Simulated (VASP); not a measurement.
**ZrTi2B3: single point with PBE**

The system is ZrTi2B3.

```
Zr Ti B
1.0
     4.79388    0.00000    0.00000
    -2.39694    4.15162    0.00000
     0.00000    0.00000    3.88038
Zr Ti B
1 2 3
Direct
  0.00000 0.00000 0.00000
  0.66667 0.33333 0.50000
  0.33333 0.66667 0.00000
  0.20579 0.79421 0.50000
  0.20579 0.41159 0.50000
  0.58841 0.79421 0.50000
```

The cell was generated, and may not be a known phase.

| Property | Result |
| --- | --- |
| Program | VASP 6.6.1 |
| Task | single point |
| Functional | PBE |
| Potentials or basis | VASP PAW PBE potentials, release 64 (Zr_sv, Ti_sv, B) |
| Cutoff | 500 eV |
| k mesh | 6 × 6 × 4 |
| Occupations | gaussian, width 0.1 eV |
| Spin | no spin polarisation |

```yaml
Pressure: -0.2 GPa
Largest_force: 0.012 eV/Å
Band_gap_on_the_k_mesh: zero (an odd number of electrons rules out a gap without spin polarisation)
```

Forces in eV/Å, atoms in the order of the input:
```
Zr   0.000  0.000  0.000
Ti   0.000  0.000  0.000
Ti   0.000  0.000  0.000
B    0.010 -0.006  0.000
B    0.000  0.012  0.000
B   -0.010 -0.006  0.000
```

Stress tensor (GPa, compression positive):
```
-0.48  0.00  0.00
 0.00 -0.48  0.00
 0.00  0.00  0.24
```

Levels at points of the mesh, in eV from the Fermi level:
| k point | band 20 | band 21 | band 22 | band 23 | band 24 | band 25 |
| --- | --- | --- | --- | --- | --- | --- |
| (0.00, 0.00, 0.00) | -1.59 | -1.59 | -1.31 | 0.67 | 0.67 | 1.47 |
| (0.50, 0.00, 0.00) | -1.45 | -1.21 | -0.62 | -0.25 | 0.05 | 1.83 |
| (0.00, 0.00, 0.50) | -1.00 | -1.00 | -0.56 | 0.13 | 0.13 | 1.99 |
| (0.50, 0.00, 0.50) | -0.97 | -0.84 | -0.42 | -0.40 | 0.50 | 1.54 |

It took 49 s on 1 thread of Intel Xeon 8481C, with other jobs on the host, peak memory 0.2 GiB.

Caveat: the k points lie up to 0.40 Å⁻¹ apart, too coarse for converged energies and pressures of a metal; an odd number of electrons without spin polarisation forces a metal; a magnetic or distorted state may lie lower.
